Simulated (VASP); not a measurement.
# Li: single point with PBE

The system is Li.

```xyz
2
Lattice="3.0517 0.0000 0.0000 -1.5259 2.6402 -0.0154 0.0000 -0.0291 5.0698" Properties=species:S:1:pos:R:3 pbc="T T T"
Li    0.0000    1.8042    1.2857
Li    1.5259    0.8069    3.7687
```

This cell differs from its parent crystal: strained and its atoms moved.

```json
{
 "Program": "VASP 6.6.1",
 "Task": "single point",
 "Functional": "PBE",
 "Potentials or basis": "VASP PAW PBE potentials, release 64 (Li_sv)",
 "Cutoff": "520 eV",
 "k mesh": "14 × 14 × 8",
 "Occupations": "gaussian, width 0.1 eV",
 "Spin": "no spin polarisation"
}
```

| Property | Result |
| --- | --- |
| Largest force | 0.074 eV/Å |
| Band gap on the k mesh | zero (bands 3 and 4 overlap by 4.35 eV) |

Forces on the atoms (eV/Å):
```
Li   0.000 -0.021 -0.071
Li   0.000  0.021  0.071
```

Levels at points of the mesh, in eV from the Fermi level:
| k point | band 1 | band 2 | band 3 | band 4 | band 5 | band 6 |
| --- | --- | --- | --- | --- | --- | --- |
| (0.00, 0.00, 0.00) | -46.51 | -46.49 | -3.51 | -0.07 | 2.79 | 12.54 |
| (0.50, 0.00, 0.00) | -46.49 | -46.48 | -0.06 | 1.19 | 4.62 | 5.88 |
| (0.00, 0.50, 0.00) | -46.49 | -46.49 | 0.08 | 0.94 | 4.79 | 5.65 |
| (0.00, 0.00, 0.50) | -46.50 | -46.50 | -2.46 | -2.40 | 7.54 | 7.86 |
| (0.50, 0.00, 0.50) | -46.49 | -46.49 | 0.69 | 0.81 | 3.48 | 3.51 |
| (0.00, 0.50, 0.50) | -46.49 | -46.49 | 0.68 | 0.72 | 3.56 | 3.69 |

It took 2.2 min on 1 thread of Intel(R) Xeon(R) Platinum 8375C CPU @ 2.90GHz (Ice Lake) (shared host), peak memory 0.24 GiB.

Caveat: the cell differs from its parent crystal (strained and its atoms moved).
